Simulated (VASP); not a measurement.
# Si33C31 (a cell with a defect) in VASP: a series of runs

The runs below take Si33C31 (a cell with a defect) through relaxation of the atoms, single point, with PBEsol.

All numbers are computed with VASP 6.6.1; they aren't measurements. Logs are shortened: lines on timing, memory, paths and dates and some standing lists are left out, and cuts for length are marked.

## (1) The cell of the first run

The cell holds a defect, 64 atoms: a = 8.714 Å, b = 8.714 Å, c = 8.714 Å, α = 90.00°, β = 90.00°, γ = 90.00°.

## (2) Relaxation of the atoms, PBEsol

File INCAR:

```
SYSTEM = Si33C31
PREC = Accurate
ENCUT = 520
EDIFF = 1E-7
ISMEAR = -1
SIGMA = 0.05
LREAL = Auto
LASPH = .TRUE.
NELM = 120
ALGO = Normal
ISIF = 2
LWAVE = .FALSE.
LCHARG = .FALSE.
GGA = PS
IBRION = 2
NSW = 100
EDIFFG = -0.03
ISYM = -1
GGA_COMPAT = .FALSE.
NELMIN = 4
```

File KPOINTS:

```
explicit points
1
Reciprocal
  0.25000000   0.25000000   0.25000000 1
```

File POSCAR:

```
Si33C31
1.0
    8.7137060000      0.0000000000      0.0000000000
    0.0000000000      8.7137060000      0.0000000000
    0.0000000000      0.0000000000      8.7137060000
Si C
33 31
Direct
    0.9957770000      0.0002840000      0.9980710000
    0.0039140000      0.0015060000      0.4986280000
    0.0001400000      0.5025580000      0.9989470000
    0.9954940000      0.5028090000      0.4976510000
    0.4999520000      0.0022370000      0.0012740000
    0.4980620000      0.9987940000      0.5007490000
    0.5011420000      0.4987890000      0.9997960000
    0.5005290000      0.4992120000      0.4964440000
    0.6231870000      0.6241680000      0.6257170000
    0.2503240000      0.2519100000      0.0030260000
    0.2468030000      0.2523030000      0.5024410000
    0.2505150000      0.7500170000      0.9987540000
    0.2509380000      0.7498970000      0.5015780000
    0.7489430000      0.2480350000      0.9961110000
    0.7516090000      0.2499980000      0.5027840000
    0.7456140000      0.7500420000      0.0005540000
    0.7464260000      0.7457560000      0.4976810000
    0.2441780000      0.0032020000      0.2486550000
    0.2477880000      0.0020920000      0.7541730000
    0.2480700000      0.5002720000      0.2456180000
    0.2524000000      0.5014520000      0.7504560000
    0.7499900000      0.0041280000      0.2495630000
    0.7550950000      0.9986790000      0.7492550000
    0.7471540000      0.4994820000      0.2436010000
    0.7507370000      0.4994690000      0.7481840000
    0.0045300000      0.2510530000      0.2511870000
    0.0000820000      0.2494480000      0.7493860000
    0.9993060000      0.7536270000      0.2524750000
    0.0001580000      0.7512890000      0.7498950000
    0.5041780000      0.2512470000      0.2518990000
    0.4983070000      0.2477600000      0.7551080000
    0.4998210000      0.7514280000      0.2511320000
    0.5033380000      0.7485740000      0.7480050000
    0.1286590000      0.1232470000      0.1273510000
    0.1262300000      0.1281880000      0.6271880000
    0.1241070000      0.6230920000      0.1227370000
    0.1249850000      0.6212320000      0.6247070000
    0.6244680000      0.1254310000      0.1247520000
    0.6241440000      0.1254380000      0.6273380000
    0.6275910000      0.6286870000      0.1244550000
    0.3771110000      0.3748860000      0.1270790000
    0.3716760000      0.3711580000      0.6242780000
    0.3738530000      0.8751630000      0.1285990000
    0.3751520000      0.8753520000      0.6256740000
    0.8778970000      0.3733430000      0.1212150000
    0.8740550000      0.3794360000      0.6256630000
    0.8705730000      0.8730070000      0.1279880000
    0.8771060000      0.8716370000      0.6220030000
    0.3753610000      0.1297170000      0.3745610000
    0.3781180000      0.1225020000      0.8740860000
    0.3743150000      0.6223920000      0.3763380000
    0.3753440000      0.6273450000      0.8732650000
    0.8818270000      0.1257930000      0.3751440000
    0.8787830000      0.1205690000      0.8744870000
    0.8732670000      0.6245610000      0.3749610000
    0.8782800000      0.6285640000      0.8762360000
    0.1245730000      0.3742500000      0.3746820000
    0.1278450000      0.3726140000      0.8793090000
    0.1244980000      0.8767440000      0.3738480000
    0.1261400000      0.8754970000      0.8722010000
    0.6275290000      0.3775170000      0.3712640000
    0.6258180000      0.3780340000      0.8736200000
    0.6257000000      0.8725550000      0.3755770000
    0.6274550000      0.8776110000      0.8830970000
```

Potentials or basis: VASP PAW PBE potentials, release 64 (Si, C).

Run with:

```sh
cat potpaw_PBE.64/Si/POTCAR potpaw_PBE.64/C/POTCAR > POTCAR
mpirun -np 1 vasp_std > vasp.out
```

OUTCAR:

```text
SYSTEM = Si33C31
   PREC = Accurate
   ENCUT = 520
   EDIFF = 1E-7
   ISMEAR = -1
   LREAL = Auto
   LASPH = .TRUE.
   NELM = 120
   ISIF = 2
   GGA = PS
   IBRION = 2
   NSW = 100
   EDIFFG = -0.03
   ISYM = -1
   NELMIN = 4

 ion  position               nearest neighbor table
   1  0.996  0.000  0.998-  54 1.82  60 1.92  47 1.92  34 1.94  23 3.02  14 3.05  19 3.06  29 3.06
                            22 3.06  27 3.07  18 3.07  16 3.08  28 3.09  26 3.11  12 3.11  10 3.12
   2  0.004  0.002  0.499-  53 1.86  59 1.86  35 1.90  48 1.91  18 3.02  11 3.04  28 3.04  26 3.06
                            13 3.07  27 3.07  23 3.08  19 3.08  15 3.09  29 3.09  22 3.10
   3  0.000  0.503  0.999-  36 1.85  56 1.86  45 1.88  58 1.90  20 3.05  24 3.07  29 3.07  12 3.07
                            25 3.08  21 3.09  10 3.09  16 3.09  27 3.10  26 3.10  28 3.11  14 3.12
   4  0.995  0.503  0.498-  55 1.84  46 1.88  37 1.89  57 1.92  17 3.03  25 3.05  28 3.06  15 3.06
                            26 3.07  29 3.09  11 3.09  24 3.10  13 3.10  20 3.11  27 3.11  21 3.14
   5  0.500  0.002  0.001-  50 1.86  64 1.86  38 1.87  43 1.91  31 3.03  14 3.05  16 3.07  22 3.07
                            19 3.08  10 3.08  30 3.08  32 3.08  12 3.09  18 3.10  33 3.12  23 3.13
   6  0.498  0.999  0.501-  44 1.87  63 1.91  39 1.91  49 1.91  13 3.06  32 3.06  33 3.07  30 3.09
                            17 3.09  22 3.10  31 3.10  19 3.10  15 3.11  11 3.11  23 3.12  18 3.12
   7  0.501  0.499  1.000-  62 1.87  41 1.89  52 1.92  40 1.92  24 3.02  16 3.05  31 3.05  10 3.07
                            21 3.07  14 3.07  20 3.07  30 3.08  25 3.09  33 3.09  12 3.09  32 3.11
   8  0.501  0.499  0.496-  51 1.86  61 1.88   9 1.90  42 1.94  17 3.03  30 3.03  32 3.07  24 3.08
                            13 3.08  15 3.08  11 3.09  33 3.09  25 3.09  21 3.09  20 3.10  31 3.14
   9  0.623  0.624  0.626-  33 1.84  17 1.88  25 1.89   8 1.90
  10  0.250  0.252  0.003-  58 1.85  41 1.88  34 1.89  50 1.94  20 3.03  26 3.04  18 3.05  31 3.06
                             7 3.07  19 3.07   5 3.08   3 3.09  21 3.09  30 3.10  27 3.10   1 3.12
  11  0.247  0.252  0.502-  42 1.84  35 1.86  57 1.87  49 1.91  26 3.04  27 3.04   2 3.04  21 3.06
                             8 3.09   4 3.09  19 3.09  18 3.10  31 3.11   6 3.11  20 3.11  30 3.13
  12  0.251  0.750  0.999-  52 1.88  60 1.89  36 1.90  43 1.90  20 3.06  19 3.06  21 3.06   3 3.07
                            29 3.08   5 3.09  32 3.09   7 3.09  18 3.10  33 3.10  28 3.11   1 3.11
  13  0.251  0.750  0.502-  44 1.88  51 1.89  37 1.90  59 1.92   6 3.06  21 3.06   2 3.07  33 3.07
                            29 3.08  32 3.08   8 3.08  28 3.09   4 3.10  19 3.11  20 3.12  18 3.12
  14  0.749  0.248  0.996-  62 1.89  38 1.89  54 1.91  45 1.91  31 3.03   1 3.05   5 3.05  23 3.06
                            22 3.07  27 3.07   7 3.07  24 3.07  25 3.08  30 3.09   3 3.12  26 3.15
  15  0.752  0.250  0.503-  46 1.89  39 1.89  53 1.92  61 1.93  25 3.05  27 3.05   4 3.06  23 3.07
                            30 3.07  22 3.08   8 3.08   2 3.09  26 3.11   6 3.11  31 3.12  24 3.13
  16  0.746  0.750  0.001-  40 1.83  64 1.83  47 1.89  56 1.91  24 3.04  33 3.05   7 3.05  32 3.06
                             5 3.07  23 3.08   1 3.08   3 3.09  25 3.10  22 3.10  29 3.11  28 3.12
  17  0.746  0.746  0.498-  63 1.86  55 1.87   9 1.88  48 1.92   4 3.03   8 3.03  32 3.04  33 3.04
                            25 3.06  28 3.07  24 3.08   6 3.09  23 3.11  29 3.12  22 3.12
  18  0.244  0.003  0.249-  34 1.80  59 1.87  43 1.90  49 1.93  26 3.00   2 3.02  10 3.05  28 3.05
                             1 3.07  11 3.10  12 3.10   5 3.10   6 3.12  13 3.12  32 3.13  30 3.13
  19  0.248  0.002  0.754-  60 1.84  50 1.87  35 1.89  44 1.92  27 3.05   1 3.06  31 3.06  12 3.06
                            29 3.07  10 3.07   5 3.08   2 3.08  11 3.09   6 3.10  13 3.11  33 3.14
  20  0.248  0.500  0.246-  36 1.86  41 1.88  57 1.90  51 1.91  10 3.03  26 3.04   3 3.05  12 3.06
                             7 3.07  28 3.09  32 3.10   8 3.10   4 3.11  11 3.11  30 3.11  13 3.12
  21  0.252  0.501  0.750-  52 1.87  37 1.88  42 1.89  58 1.92  12 3.06  11 3.06  13 3.06  33 3.07
                             7 3.07  31 3.08   3 3.09  29 3.09  10 3.09   8 3.09  27 3.11   4 3.14
  22  0.750  0.004  0.250-  38 1.87  47 1.88  53 1.91  63 1.92  30 3.04   1 3.06  14 3.07   5 3.07
                            15 3.08  28 3.08  26 3.09  32 3.10   2 3.10  16 3.10   6 3.10  17 3.12
  23  0.755  0.999  0.749-  54 1.87  48 1.89  39 1.91  64 1.93   1 3.02  29 3.03  27 3.05  14 3.06
                            15 3.07   2 3.08  16 3.08  33 3.09  17 3.11   6 3.12  31 3.12   5 3.13
  24  0.747  0.499  0.244-  40 1.85  61 1.86  45 1.91  55 1.93   7 3.02  30 3.03  16 3.04   3 3.07
                            14 3.07  32 3.08   8 3.08  17 3.08   4 3.10  26 3.12  28 3.12  15 3.13
  25  0.751  0.499  0.748-  46 1.84  62 1.87   9 1.89  56 1.94  15 3.05   4 3.05  33 3.06  17 3.06
                            27 3.08  14 3.08   3 3.08   7 3.09  29 3.09   8 3.09  16 3.10  31 3.11
  26  0.005  0.251  0.251-  57 1.85  53 1.87  34 1.89  45 1.91  18 3.00  20 3.04  11 3.04  10 3.04
[... 44 lines left out ...]
  63  0.626  0.873  0.376-  17 1.86  32 1.87   6 1.91  22 1.92
  64  0.627  0.878  0.883-  16 1.83   5 1.86  23 1.93  33 1.95

IMPORTANT INFORMATION: All symmetrisations will be switched off!
NOSYMM: (Re-)initialisation of all symmetry stuff for point group C_1.

[... 180 lines left out ...]
   IBRION =      2    ionic relax: 0-MD 1-quasi-New 2-CG
   NFREE  =      1    steps in history (QN), initial steepest desc. (CG)
   ISIF   =      2    stress and relaxation
   ISYM   =     -1    0-nonsym 1-usesym 2-fastsym
   POTIM  = 0.5000    time-step for ionic-motion
   TEBEG  =    0.0;   TEEND  =   0.0 temperature during run
   PSTRESS=    0.0 pullay stress
   NELECT =     256.0000    total number of electrons
   NUPDOWN=      -1.0000    fix difference up-down
   EMIN   =  10.00;   EMAX   =-10.00  energy-range for DOS
   EFERMI =   0.00;   METHOD = LEGACY
   ISMEAR =    -1;   SIGMA  =   0.05  broadening in eV -4-tet -1-fermi 0-gaus
   EFERMI_NEDOS =   21; number of points for ismear=-14 and -15
   IALGO  =     38    algorithm
   IMIX   =      4    mixing-type and parameters
     AMIX     =   0.40;   BMIX     =  1.00
     AMIX_MAG =   1.60;   BMIX_MAG =  1.00
  volume/ion in A,a.u.               =      10.34        69.76
  Fermi-wavevector in a.u.,A,eV,Ry     =   1.192940  2.254330 19.362529  1.423106
  Thomas-Fermi vector in A             =   2.328966
   LORBIT       =      0    0 simple, 1 ext, 2 COOP (PROOUT), +10 PAW based schemes
   GGA     = PS    functional components
   LHFCALC =     F    Hartree Fock is set to
   AEXX    =    0.0000 exact exchange contribution
   IVDW    =     0    specifies the selected vdW correction
   LEPSILON=     F    determine dielectric tensor
   LRPA    =     F    only Hartree local field effects (RPA)
 conjugate gradient relaxation of ions
 non-spin polarized calculation
  energy-cutoff  :      520.00
  volume of cell :      661.62
 maximum number of plane-waves:     17779
 NGX is ok and might be reduce to    64

--------------------------------------- Ionic step        1  -------------------------------------------

 number of electron     255.9999998 magnetization

 Free energy of the ion-electron system (eV)
  ---------------------------------------------------
  ext. energy  EPLUGINS =         0.00000000
  ---------------------------------------------------
  free energy    TOTEN  =      -494.92242507 eV

  energy without entropy =     -494.92242505  energy(sigma->0) =     -494.92242506

------------------------ aborting loop because EDIFF is reached ----------------------------------------

  FORCE on cell =-STRESS in cart. coord.  units (eV):
  Direction    XX          YY          ZZ          XY          YZ          ZX
  --------------------------------------------------------------------------------------
  -------------------------------------------------------------------------------------
  Total       33.7589071     34.1298754     34.7527837     -7.1698186     -6.5359002     -3.9112798
  in kB       81.7504690     82.6488046     84.1572374    -17.3624114    -15.8273166     -9.4715436
  external PRESSURE =      82.8521703 kB  Pullay stress =       0.0000000 kB
[... 275 lines left out ...]
  FREE ENERGIE OF THE ION-ELECTRON SYSTEM (eV)
  ---------------------------------------------------
  free  energy   TOTEN  =      -500.5151486811 eV

  energy  without entropy=     -500.5151464735  energy(sigma->0) =     -500.51514758

[... ionic steps 4 to 13 ...]

--------------------------------------- Ionic step       14  -------------------------------------------

 number of electron     255.9999967 magnetization

------------------------ aborting loop because EDIFF is reached ----------------------------------------
[... 191 lines left out ...]
--------------------------------------- Ionic step       16  -------------------------------------------

 number of electron     255.9999966 magnetization

 Free energy of the ion-electron system (eV)
  ---------------------------------------------------
  ext. energy  EPLUGINS =         0.00000000
  ---------------------------------------------------
  free energy    TOTEN  =      -501.30638446 eV

  energy without entropy =     -501.30638425  energy(sigma->0) =     -501.30638435

 E-fermi :   9.3814     XC(G=0): -11.5376

 val. band max:        8.5130078206   @ k =   0.2500   0.2500   0.2500
 cond. band min:      10.2205693368   @ k =   0.2500   0.2500   0.2500
 fundamental gap:      1.7075615162
 Fermi energy:         9.3813528918

 k-point     1 :       0.2500    0.2500    0.2500
  band No.  band energies     occupation
      1      -6.9822      2.00000
      2      -6.2215      2.00000
      3      -6.2214      2.00000
      4      -6.0794      2.00000
      5      -5.4502      2.00000
      6      -5.4501      2.00000
[... 132 lines left out ...]
    139      12.3813      0.00000
    140      12.4403      0.00000
 [bands above 140 left out]

------------------------ aborting loop because EDIFF is reached ----------------------------------------

  FORCE on cell =-STRESS in cart. coord.  units (eV):
  Direction    XX          YY          ZZ          XY          YZ          ZX
  --------------------------------------------------------------------------------------
  -------------------------------------------------------------------------------------
  Total       22.9127857     22.9144182     22.9176389     -4.9028825     -4.9196356     -4.9487433
  in kB       55.4855337     55.4894869     55.4972861    -11.8728056    -11.9133749    -11.9838619
  external PRESSURE =      55.4907689 kB  Pullay stress =       0.0000000 kB
[... 79 lines left out ...]
  FREE ENERGIE OF THE ION-ELECTRON SYSTEM (eV)
  ---------------------------------------------------
  free  energy   TOTEN  =      -501.3063844578 eV

  energy  without entropy=     -501.3063842507  energy(sigma->0) =     -501.30638435

 reached required accuracy - stopping structural energy minimisation
```

Run time: 27 min. Hardware: 1 thread of Intel Xeon 6975P-C (Granite Rapids), shared host; peak memory 0.78 GiB.

Results:

```
Free energy                  : -501.3064 eV
Energy gained by relaxing    : 99.7 meV/atom
Ionic steps                  : 16
Pressure after relaxing      : 5.5 GPa
Largest force after relaxing : 0.017 eV/Å
Band gap on the k mesh       : 1.71 eV
```

Forces on the atoms (eV/Å):
```
Si  -0.002  0.002 -0.002
Si   0.008  0.006 -0.010
Si   0.003 -0.003  0.001
Si  -0.014 -0.005 -0.005
Si  -0.008  0.000  0.002
Si  -0.008 -0.008  0.002
Si  -0.008 -0.007 -0.013
Si  -0.001  0.004 -0.010
Si  -0.007  0.001  0.000
Si  -0.001 -0.004 -0.002
Si   0.009  0.005 -0.003
Si   0.006  0.006 -0.004
Si   0.004  0.001 -0.006
Si  -0.007 -0.008 -0.003
Si  -0.003  0.006 -0.005
Si  -0.007  0.004 -0.007
Si  -0.005  0.001 -0.014
Si   0.000  0.001  0.003
Si   0.004 -0.005  0.012
Si   0.005  0.002 -0.006
Si   0.008  0.003  0.008
Si   0.005 -0.002 -0.003
Si  -0.005 -0.008  0.003
Si  -0.003  0.003  0.009
Si   0.002 -0.015 -0.003
Si  -0.002 -0.002 -0.004
Si   0.000 -0.003  0.006
Si  -0.006  0.013  0.000
Si  -0.004  0.007  0.006
Si  -0.003  0.003  0.002
Si   0.000  0.007  0.011
Si  -0.006  0.011  0.007
Si  -0.001 -0.003 -0.009
C   -0.005 -0.002  0.007
C   -0.004  0.001 -0.002
C    0.000 -0.014 -0.001
C   -0.003 -0.007 -0.002
C    0.002  0.002  0.000
C    0.001 -0.003 -0.005
C    0.005 -0.002 -0.002
C   -0.007 -0.005  0.000
C   -0.004 -0.003  0.002
C    0.000  0.000  0.005
C    0.003 -0.006 -0.006
C    0.007  0.002 -0.003
C    0.006  0.000  0.005
C    0.006 -0.002 -0.005
C    0.006  0.004  0.009
C   -0.004  0.010  0.003
C   -0.001  0.004  0.000
C   -0.001 -0.005  0.005
C   -0.003  0.001  0.003
C    0.008  0.006 -0.004
C    0.008 -0.006  0.001
C   -0.002  0.001  0.000
C    0.005  0.006  0.005
C    0.001 -0.002 -0.001
C    0.002  0.000  0.004
C   -0.003  0.005  0.001
C    0.000  0.002 -0.002
C    0.001 -0.003  0.002
C    0.007  0.004  0.002
C    0.006  0.000  0.011
C    0.010  0.003  0.001
```

Stress tensor (GPa, compression positive):
```
 5.55 -1.19 -1.20
-1.19  5.55 -1.19
-1.20 -1.19  5.55
```

The path:
```csv
step,energy change (eV),largest force (eV/Å),pressure (GPa)
1,0.0000,13.1572,8.29
2,-1.4319,4.9679,5.57
3,-5.5927,1.8409,5.80
4,-6.1628,1.2912,5.64
5,-6.2152,0.7531,5.61
6,-6.3413,0.3101,5.55
7,-6.3427,0.2696,5.55
8,-6.3698,0.1721,5.54
9,-6.3698,0.1701,5.54
10,-6.3788,0.1066,5.54
11,-6.3795,0.1248,5.54
12,-6.3821,0.0657,5.55
13,-6.3821,0.0705,5.55
14,-6.3836,0.0336,5.55
15,-6.3837,0.0344,5.54
16,-6.3840,0.0167,5.55
```

Final structure:
```xyz
64
Lattice="8.7137 0.0000 0.0000 0.0000 8.7137 0.0000 0.0000 0.0000 8.7137" Properties=species:S:1:pos:R:3 pbc="T T T"
Si    0.0019    0.0021    0.0000
Si    0.0244    0.0243    4.3541
Si    0.0250    4.3558    0.0231
Si    0.0091    4.3565    4.3545
Si    4.3562    0.0250    0.0227
Si    4.3566    0.0086    4.3540
Si    4.3564    4.3565    0.0071
Si    4.2062    4.2057    4.2044
Si    5.4471    5.4481    5.4459
Si    2.1787    2.1789    0.0005
Si    2.1553    2.1550    4.3525
Si    2.1545    6.5376    0.0242
Si    2.1748    6.5400    4.3545
Si    6.5380    2.1554    0.0243
Si    6.5397    2.1744    4.3543
Si    6.5400    6.5393    0.0067
Si    6.6867    6.6864    4.2054
Si    2.1784    0.0020    2.1757
Si    2.1543    0.0268    6.5356
Si    2.1555    4.3548    2.1544
Si    2.1743    4.3558    6.5371
Si    6.5375    0.0264    2.1530
Si    6.5395    0.0086    6.5372
Si    6.5399    4.3557    2.1722
Si    6.6861    4.2081    6.6851
Si    0.0026    2.1779    2.1767
Si    0.0259    2.1554    6.5355
Si    0.0266    6.5375    2.1532
Si    0.0084    6.5388    6.5370
Si    4.3549    2.1556    2.1538
Si    4.3558    2.1741    6.5370
Si    4.3562    6.5390    2.1717
Si    4.2070    6.6873    6.6856
C     1.0927    1.0925    1.0898
C     1.0919    1.0926    5.4467
C     1.0926    5.4492    1.0908
C     1.0938    5.4503    5.4480
C     5.4488    1.0927    1.0904
C     5.4500    1.0934    5.4480
C     5.4504    5.4499    1.0913
C     3.2661    3.2664    1.0904
C     3.2203    3.2202    5.4484
C     3.2660    7.6321    1.0909
C     3.2201    7.6810    5.4454
C     7.6325    3.2656    1.0919
C     7.6796    3.2210    5.4449
C     7.6322    7.6325    1.0903
C     7.6773    7.6772    5.4520
C     3.2660    1.0911    3.2635
C     3.2659    1.0936    7.6303
C     3.2208    5.4512    3.2186
C     3.2201    5.4467    7.6781
C     7.6320    1.0931    3.2643
C     7.6319    1.0923    7.6301
C     7.6804    5.4467    3.2182
C     7.6778    5.4539    7.6757
C     1.0917    3.2657    3.2641
C     1.0935    3.2661    7.6301
C     1.0939    7.6322    3.2641
C     1.0913    7.6321    7.6300
C     5.4511    3.2205    3.2185
C     5.4464    3.2201    7.6780
C     5.4466    7.6799    3.2175
C     5.4544    7.6776    7.6758
```

Caveat: the PAW data sets were made with another functional, which shifts forces and pressure a little.

(Continued in part 2 of 3.)
